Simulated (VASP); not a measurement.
Set up this calculation in VASP 6.6.1, as the native input.

```
Task                   : single point
Functional             : PBE
Potentials or basis    : VASP PAW PBE potentials, release 64 (Ta_pv, Tl_d, Ag)
Cutoff                 : 500 eV
k mesh                 : 3 × 3 × 3
Occupations            : gaussian, width 0.1 eV
Spin                   : no spin polarisation
Dipole correction      : no
Further INCAR settings : ALGO = Normal; EDIFF = 1e-06; NBANDS = 50
```

The structure of TaTl3Ag3 lies in POSCAR:

```
TaTl3Ag3
1.0
    3.0619297890      1.7678059879      5.0177917839
   -3.0619297890      1.7678059879      5.0177917839
    0.0000000000     -3.5356119758      5.0177917839
Ta Tl Ag
1 3 3
Direct
    0.0000000000      0.0000000000      0.0000000000
    0.0000000000      0.5000000000      0.5000000000
    0.5000000000      0.5000000000      0.0000000000
    0.5000000000      0.0000000000      0.5000000000
    0.5000000000      0.0000000000      0.0000000000
    0.0000000000      0.0000000000      0.5000000000
    0.0000000000      0.5000000000      0.0000000000
```

The cell was generated, and may not be a known phase.

These files were run (other wordings do the same):

INCAR

```
SYSTEM = TaTl3Ag3
PREC = Accurate
ENCUT = 500
EDIFF = 1E-6
ISMEAR = 0
SIGMA = 0.1
LREAL = .FALSE.
LASPH = .TRUE.
NELM = 120
ALGO = Normal
ISIF = 2
LWAVE = .FALSE.
LCHARG = .FALSE.
GGA = PE
NBANDS = 50
GGA_COMPAT = .FALSE.
```

KPOINTS

```
Automatic mesh
0
G
  3 3 3
  0 0 0
```

Potentials or basis: VASP PAW PBE potentials, release 64 (Ta_pv, Tl_d, Ag).

Run with:

```sh
$ cat potpaw_PBE.64/Ta_pv/POTCAR potpaw_PBE.64/Tl_d/POTCAR potpaw_PBE.64/Ag/POTCAR > POTCAR
$ mpirun -np 1 vasp_std > vasp.out
```

It gave:

```
Pressure               : -0.2 GPa
Band gap on the k mesh : zero (an odd number of electrons rules out a gap without spin polarisation)
```

Caveat: the k points lie up to 0.42 Å⁻¹ apart, too coarse for converged energies and pressures of a metal; spin-orbit coupling is left out, which moves the levels of the heavy elements.

It took 82 s on 1 thread of Intel Xeon 8481C (shared host), peak memory 0.35 GiB.
